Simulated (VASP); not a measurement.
# AcTe (F-43m) in VASP: notebook, part 2 of 2

VASP 6.6.1.

### 3 Single point, PBEsol

This run uses another cell than the first one, of 52.37 Å³/atom.

Contents of INCAR:

```
SYSTEM = AcTe
PREC = Accurate
ENCUT = 520
EDIFF = 1E-6
ISMEAR = 0
SIGMA = 0.05
LREAL = .FALSE.
LASPH = .TRUE.
NELM = 60
ALGO = Fast
ISIF = 2
LWAVE = .FALSE.
LCHARG = .FALSE.
GGA = PS
NBANDS = 16
```

Contents of KPOINTS:

```
regular mesh
0
G
  8 8 8
  0 0 0
```

Contents of POSCAR:

```
AcTe
1.0
    0.0000000000      3.7413270977      3.7413270977
    3.7413270977      0.0000000000      3.7413270977
    3.7413270977      3.7413270977      0.0000000000
Ac Te
1 1
Direct
    0.0000000000      0.0000000000      0.0000000000
    0.2500000000      0.2500000000      0.2500000000
```

Potentials or basis: VASP PAW PBE potentials, release 64 (Ac, Te).

On the command line:

```bash
$ cat potpaw_PBE.64/Ac/POTCAR potpaw_PBE.64/Te/POTCAR > POTCAR
$ mpirun -np 1 vasp_std > vasp.out
```

OUTCAR:

```text
SYSTEM = AcTe
   PREC = Accurate
   ENCUT = 520
   EDIFF = 1E-6
   ISMEAR = 0
   LREAL = .FALSE.
   LASPH = .TRUE.
   NELM = 60
   ISIF = 2
   GGA = PS

 ion  position               nearest neighbor table
   1  0.000  0.000  0.000-   2 3.24   2 3.24   2 3.24   2 3.24
   2  0.250  0.250  0.250-   1 3.24   1 3.24   1 3.24   1 3.24

  LATTYP: Found a face centered cubic cell.
 ALAT       =     7.4826541954

  Lattice vectors:

 A1 = (   0.0000000000,   3.7413270977,   3.7413270977)
 A2 = (   3.7413270977,   0.0000000000,   3.7413270977)
 A3 = (   3.7413270977,   3.7413270977,   0.0000000000)

Analysis of symmetry for initial positions (statically):
=====================================================================
 Subroutine PRICEL returns:
 Original cell was already a primitive cell.

 Routine SETGRP: Setting up the symmetry group for a
 face centered cubic supercell.

 Subroutine GETGRP returns: Found 24 space group operations
 (whereof 24 operations were pure point group operations)
 out of a pool of 48 trial point group operations.

The static configuration has the point symmetry T_d .

Analysis of symmetry for dynamics (positions and initial velocities):
=====================================================================
 Subroutine PRICEL returns:
 Original cell was already a primitive cell.

 Routine SETGRP: Setting up the symmetry group for a
 face centered cubic supercell.

 Subroutine GETGRP returns: Found 24 space group operations
 (whereof 24 operations were pure point group operations)
 out of a pool of 48 trial point group operations.

The dynamic configuration has the point symmetry T_d .

 Subroutine INISYM returns: Found 24 space group operations
 (whereof 24 operations are pure point group operations),
 and found     1 'primitive' translations

----------------------------------------------------------------------------------------

[... 105 lines left out ...]
   EMIN   =  10.00;   EMAX   =-10.00  energy-range for DOS
   EFERMI =   0.00;   METHOD = LEGACY
   ISMEAR =     0;   SIGMA  =   0.05  broadening in eV -4-tet -1-fermi 0-gaus
   EFERMI_NEDOS =   21; number of points for ismear=-14 and -15
   IALGO  =     68    algorithm
   IMIX   =      4    mixing-type and parameters
     AMIX     =   0.40;   BMIX     =  1.00
     AMIX_MAG =   1.60;   BMIX_MAG =  1.00
  volume/ion in A,a.u.               =      52.37       353.41
  Fermi-wavevector in a.u.,A,eV,Ry     =   0.893008  1.687541 10.850152  0.797464
  Thomas-Fermi vector in A             =   2.015031
   LORBIT       =      0    0 simple, 1 ext, 2 COOP (PROOUT), +10 PAW based schemes
   GGA     = PS    functional components
   LHFCALC =     F    Hartree Fock is set to
   AEXX    =    0.0000 exact exchange contribution
   IVDW    =     0    specifies the selected vdW correction
   LEPSILON=     F    determine dielectric tensor
   LRPA    =     F    only Hartree local field effects (RPA)
 non-spin polarized calculation
 RMM-DIIS sequential band-by-band and
 Gauss-broadening in eV      SIGMA  =   0.05
  energy-cutoff  :      520.00
  volume of cell :      104.74
 maximum number of plane-waves:      2840
   NGX = 19   NGY = 19   NGZ = 19

 number of electron      16.9999999 magnetization

 Free energy of the ion-electron system (eV)
  ---------------------------------------------------
  ext. energy  EPLUGINS =         0.00000000
  ---------------------------------------------------
  free energy    TOTEN  =        -9.78286709 eV

  energy without entropy =       -9.78136815  energy(sigma->0) =       -9.78211762

 E-fermi :   4.4255     XC(G=0):  -7.9568

 val. band max:        4.3675153913   @ k =  -0.3750   0.2500   0.0000
 cond. band min:       4.4538510033   @ k =  -0.3750   0.2500   0.1250
 fundamental gap:      0.0863356120
 Fermi energy:         4.4254694253

 k-point     1 :       0.0000    0.0000    0.0000
  band No.  band energies     occupation
      1     -32.2560      2.00000
      2     -11.9416      2.00000
      3     -11.9416      2.00000
      4     -11.9416      2.00000
      5      -7.5869      2.00000
      6       0.7074      2.00000
[... 433 lines left out ...]
      3     -12.0014      2.00000
      4     -11.9754      2.00000
      5      -7.0758      2.00000
      6       0.4496      2.00000
[... 8 lines left out ...]
     15       7.9791      0.00000
     16       8.1342      0.00000

 [... further k-points ...]
[... 5 lines left out ...]
  --------------------------------------------------------------------------------------
  -------------------------------------------------------------------------------------
  Total       -0.9198012     -0.9198012     -0.9198012     -0.0000000      0.0000000      0.0000000
  in kB      -14.0701107    -14.0701107    -14.0701107     -0.0000000      0.0000000      0.0000000
  external PRESSURE =     -14.0701107 kB  Pullay stress =       0.0000000 kB

 VOLUME and BASIS-vectors are now :
 -----------------------------------------------------------------------------
  energy-cutoff  :      520.00
  volume of cell :      104.74
      direct lattice vectors                 reciprocal lattice vectors
     0.000000000  3.741327098  3.741327098    -0.133642418  0.133642418  0.133642418
     3.741327098  0.000000000  3.741327098     0.133642418 -0.133642418  0.133642418
     3.741327098  3.741327098  0.000000000     0.133642418  0.133642418 -0.133642418

 POSITION                                       TOTAL-FORCE (eV/Angst)
 -----------------------------------------------------------------------------------
      0.00000      0.00000      0.00000        -0.000000     -0.000000     -0.000000
      1.87066      1.87066      1.87066         0.000000      0.000000      0.000000
 -----------------------------------------------------------------------------------
    total drift:                                0.000000      0.000000      0.000000

  FREE ENERGIE OF THE ION-ELECTRON SYSTEM (eV)
  ---------------------------------------------------
  free  energy   TOTEN  =        -9.7828670879 eV

  energy  without entropy=       -9.7813681543  energy(sigma->0) =       -9.78211762
```

OSZICAR:

```text
N       E                     dE             d eps       ncg     rms          rms(c)
DAV:   1     0.129961180234E+03    0.12996E+03   -0.57370E+03   928   0.843E+02
DAV:   2     0.524389392487E+01   -0.12472E+03   -0.11900E+03  1000   0.199E+02
DAV:   3    -0.892988955159E+01   -0.14174E+02   -0.13915E+02  1424   0.740E+01
DAV:   4    -0.998625843875E+01   -0.10564E+01   -0.10531E+01  1752   0.201E+01
DAV:   5    -0.999595611746E+01   -0.96977E-02   -0.96835E-02  1392   0.158E+00    0.110E+01
RMM:   6    -0.979856827634E+01    0.19739E+00   -0.28197E-01  1090   0.222E+00    0.683E+00
RMM:   7    -0.979567617957E+01    0.28921E-02   -0.53186E-01  1329   0.267E+00    0.117E+00
RMM:   8    -0.978662672490E+01    0.90495E-02   -0.11957E-01  1071   0.161E+00    0.415E-01
RMM:   9    -0.978212480326E+01    0.45019E-02   -0.13249E-02  1428   0.100E+00    0.129E-01
RMM:  10    -0.978277355438E+01   -0.64875E-03   -0.62114E-03  1530   0.301E-01    0.117E-01
RMM:  11    -0.978285333789E+01   -0.79784E-04   -0.23261E-03  1393   0.210E-01    0.512E-02
RMM:  12    -0.978283992494E+01    0.13413E-04   -0.58384E-04  1630   0.122E-01    0.430E-02
RMM:  13    -0.978284938442E+01   -0.94595E-05   -0.28713E-04  1602   0.595E-02    0.152E-02
RMM:  14    -0.978285931191E+01   -0.99275E-05   -0.90645E-05  1538   0.349E-02    0.856E-03
RMM:  15    -0.978286414418E+01   -0.48323E-05   -0.48311E-05  1431   0.248E-02    0.736E-03
RMM:  16    -0.978286629870E+01   -0.21545E-05   -0.19537E-05  1314   0.150E-02    0.424E-03
RMM:  17    -0.978286708794E+01   -0.78924E-06   -0.84332E-06  1181   0.104E-02
   1 F= -.97828671E+01 E0= -.97821176E+01  d E =-.149893E-02
```

It took 50 s on 1 thread of AMD EPYC 9R45 (Zen 5), shared host; peak memory 0.25 GiB.

What came out:

```
Free energy            : -9.7829 eV
Pressure               : -1.4 GPa
Band gap on the k mesh : zero (an odd number of electrons rules out a gap without spin polarisation)
```

Levels at points of the mesh, in eV from the Fermi level:
```
           k point  band 6  band 7  band 8  band 9  band 10  band 11  band 12  band 13
(0.00, 0.00, 0.00)   -3.72   -3.72   -3.72   -0.82     1.01     1.01     2.64     2.64
(0.50, 0.00, 0.00)   -3.97   -3.44   -3.44    0.73     1.17     1.23     1.23     2.10
(0.50, 0.50, 0.00)   -4.44   -3.00   -3.00   -0.35     0.58     1.92     1.92     2.04
```

Caveat: the PAW data sets were made with another functional, which shifts forces and pressure a little; spin-orbit coupling is left out, which moves the levels of the heavy elements; an odd number of electrons without spin polarisation forces a metal; a magnetic or distorted state may lie lower.

### 4 Single point, PBEsol (51.87 Å³/atom)

This run uses another cell than the first one, of 51.87 Å³/atom.

Contents of INCAR:

```
ALGO = Normal
EDIFF = 1E-6
ENCUT = 520
GGA = PS
ISIF = 2
ISMEAR = 0
LASPH = True
LCHARG = False
LREAL = False
LWAVE = False
NBANDS = 16
NELM = 100
PREC = Accurate
SIGMA = 0.05
```

Contents of KPOINTS:

```
k-points
0
Gamma
  8 8 8
```

Contents of POSCAR:

```
AcTe
1.0
    0.0000000000      3.7294709470      3.7294709470
    3.7294709470      0.0000000000      3.7294709470
    3.7294709470      3.7294709470      0.0000000000
Ac Te
1 1
Direct
    0.0000000000      0.0000000000      0.0000000000
    0.2500000000      0.2500000000      0.2500000000
```

Potentials or basis: VASP PAW PBE potentials, release 64 (Ac, Te).

On the command line:

```bash
$ cat potpaw_PBE.64/Ac/POTCAR potpaw_PBE.64/Te/POTCAR > POTCAR
$ mpirun -np 1 vasp_std > vasp.out
```

OUTCAR:

```text
EDIFF = 1E-6
   ENCUT = 520
   GGA = PS
   ISIF = 2
   ISMEAR = 0
   LASPH = True
   LREAL = False
   NELM = 100
   PREC = Accurate

 ion  position               nearest neighbor table
   1  0.000  0.000  0.000-   2 3.23   2 3.23   2 3.23   2 3.23
   2  0.250  0.250  0.250-   1 3.23   1 3.23   1 3.23   1 3.23

  LATTYP: Found a face centered cubic cell.
 ALAT       =     7.4589418940

  Lattice vectors:

 A1 = (   0.0000000000,   3.7294709470,   3.7294709470)
 A2 = (   3.7294709470,   0.0000000000,   3.7294709470)
 A3 = (   3.7294709470,   3.7294709470,   0.0000000000)

Analysis of symmetry for initial positions (statically):
=====================================================================
 Subroutine PRICEL returns:
 Original cell was already a primitive cell.

 Routine SETGRP: Setting up the symmetry group for a
 face centered cubic supercell.

 Subroutine GETGRP returns: Found 24 space group operations
 (whereof 24 operations were pure point group operations)
 out of a pool of 48 trial point group operations.

The static configuration has the point symmetry T_d .

Analysis of symmetry for dynamics (positions and initial velocities):
=====================================================================
 Subroutine PRICEL returns:
 Original cell was already a primitive cell.

 Routine SETGRP: Setting up the symmetry group for a
 face centered cubic supercell.

 Subroutine GETGRP returns: Found 24 space group operations
 (whereof 24 operations were pure point group operations)
 out of a pool of 48 trial point group operations.

The dynamic configuration has the point symmetry T_d .

 Subroutine INISYM returns: Found 24 space group operations
 (whereof 24 operations are pure point group operations),
 and found     1 'primitive' translations

[... 106 lines left out ...]
   NUPDOWN=      -1.0000    fix difference up-down
   EMIN   =  10.00;   EMAX   =-10.00  energy-range for DOS
   EFERMI =   0.00;   METHOD = LEGACY
   ISMEAR =     0;   SIGMA  =   0.05  broadening in eV -4-tet -1-fermi 0-gaus
   EFERMI_NEDOS =   21; number of points for ismear=-14 and -15
   IALGO  =     38    algorithm
   IMIX   =      4    mixing-type and parameters
     AMIX     =   0.40;   BMIX     =  1.00
     AMIX_MAG =   1.60;   BMIX_MAG =  1.00
  volume/ion in A,a.u.               =      51.87       350.06
  Fermi-wavevector in a.u.,A,eV,Ry     =   0.895847  1.692906 10.919248  0.802542
  Thomas-Fermi vector in A             =   2.018231
   LORBIT       =      0    0 simple, 1 ext, 2 COOP (PROOUT), +10 PAW based schemes
   GGA     = PS    functional components
   LHFCALC =     F    Hartree Fock is set to
   AEXX    =    0.0000 exact exchange contribution
   IVDW    =     0    specifies the selected vdW correction
   LEPSILON=     F    determine dielectric tensor
   LRPA    =     F    only Hartree local field effects (RPA)
 non-spin polarized calculation
 Gauss-broadening in eV      SIGMA  =   0.05
  energy-cutoff  :      520.00
  volume of cell :      103.75
 maximum number of plane-waves:      2826
   NGX = 19   NGY = 19   NGZ = 19

 number of electron      16.9999998 magnetization

 Free energy of the ion-electron system (eV)
  ---------------------------------------------------
  ext. energy  EPLUGINS =         0.00000000
  ---------------------------------------------------
  free energy    TOTEN  =        -9.79072027 eV

  energy without entropy =       -9.78931588  energy(sigma->0) =       -9.79001807

 E-fermi :   4.4858     XC(G=0):  -7.9930

 val. band max:        4.4263005587   @ k =  -0.3750   0.2500   0.0000
 cond. band min:       4.5136164111   @ k =  -0.3750   0.2500   0.1250
 fundamental gap:      0.0873158525
 Fermi energy:         4.4857720072

 k-point     1 :       0.0000    0.0000    0.0000
  band No.  band energies     occupation
      1     -32.1647      2.00000
      2     -11.8568      2.00000
      3     -11.8568      2.00000
      4     -11.8568      2.00000
      5      -7.5449      2.00000
      6       0.7516      2.00000
[... 433 lines left out ...]
      3     -11.9193      2.00000
      4     -11.8921      2.00000
      5      -7.0156      2.00000
      6       0.4992      2.00000
[... 8 lines left out ...]
     15       8.0650      0.00000
     16       8.1981      0.00000

 [... further k-points ...]
[... 5 lines left out ...]
  --------------------------------------------------------------------------------------
  -------------------------------------------------------------------------------------
  Total       -0.7308769     -0.7308769     -0.7308769     -0.0000000     -0.0000000     -0.0000000
  in kB      -11.2871198    -11.2871198    -11.2871198     -0.0000000     -0.0000000     -0.0000000
  external PRESSURE =     -11.2871198 kB  Pullay stress =       0.0000000 kB

 VOLUME and BASIS-vectors are now :
 -----------------------------------------------------------------------------
  energy-cutoff  :      520.00
  volume of cell :      103.75
      direct lattice vectors                 reciprocal lattice vectors
     0.000000000  3.729470947  3.729470947    -0.134067273  0.134067273  0.134067273
     3.729470947  0.000000000  3.729470947     0.134067273 -0.134067273  0.134067273
     3.729470947  3.729470947  0.000000000     0.134067273  0.134067273 -0.134067273

 POSITION                                       TOTAL-FORCE (eV/Angst)
 -----------------------------------------------------------------------------------
      0.00000      0.00000      0.00000         0.000000      0.000000      0.000000
      1.86474      1.86474      1.86474        -0.000000     -0.000000     -0.000000
 -----------------------------------------------------------------------------------
    total drift:                                0.000000      0.000000      0.000000

  FREE ENERGIE OF THE ION-ELECTRON SYSTEM (eV)
  ---------------------------------------------------
  free  energy   TOTEN  =        -9.7907202709 eV

  energy  without entropy=       -9.7893158765  energy(sigma->0) =       -9.79001807
```

Wall time 34 s (1 thread of AMD EPYC 9R45 (Zen 5), shared host); peak memory 0.25 GiB.

What came out:

* Free energy: -9.7907 eV
* Pressure: -1.1 GPa
* Band gap on the k mesh: zero (an odd number of electrons rules out a gap without spin polarisation)

Levels at points of the mesh, in eV from the Fermi level:
```tsv
k point	band 6	band 7	band 8	band 9	band 10	band 11	band 12	band 13
(0.00, 0.00, 0.00)	-3.73	-3.73	-3.73	-0.81	1.02	1.02	2.66	2.66
(0.50, 0.00, 0.00)	-3.98	-3.45	-3.45	0.74	1.18	1.24	1.24	2.12
(0.50, 0.50, 0.00)	-4.46	-2.99	-2.99	-0.35	0.59	1.94	1.94	2.06
```

Caveat: the PAW data sets were made with another functional, which shifts forces and pressure a little; spin-orbit coupling is left out, which moves the levels of the heavy elements; an odd number of electrons without spin polarisation forces a metal; a magnetic or distorted state may lie lower.

### 5 Summary

| cell | gap on the mesh (eV) | pressure (GPa) |
| --- | --- | --- |
| a = 5.212 Å, angles 60.0°, 2 atoms | none | 0.0 |
| a = 5.291 Å, angles 60.0°, 2 atoms | none | -1.4 |
| a = 5.274 Å, angles 60.0°, 2 atoms | none | -1.1 |

Alike in all rows: task single point; level PBEsol; potentials or basis VASP PAW PBE potentials, release 64 (Ac, Te); no spin polarisation; k mesh 8 × 8 × 8; cutoff (eV) 520; smearing gaussian 0.05 eV.

Caveats: the PAW data sets were made with another functional, which shifts forces and pressure a little; spin-orbit coupling is left out, which moves the levels of the heavy elements; an odd number of electrons without spin polarisation forces a metal; a magnetic or distorted state may lie lower.

Total energies depend on the potentials used, so only differences within one code and one set of settings carry meaning.

The gap in the log of VASP goes by the Fermi energy; the results here count the filled bands.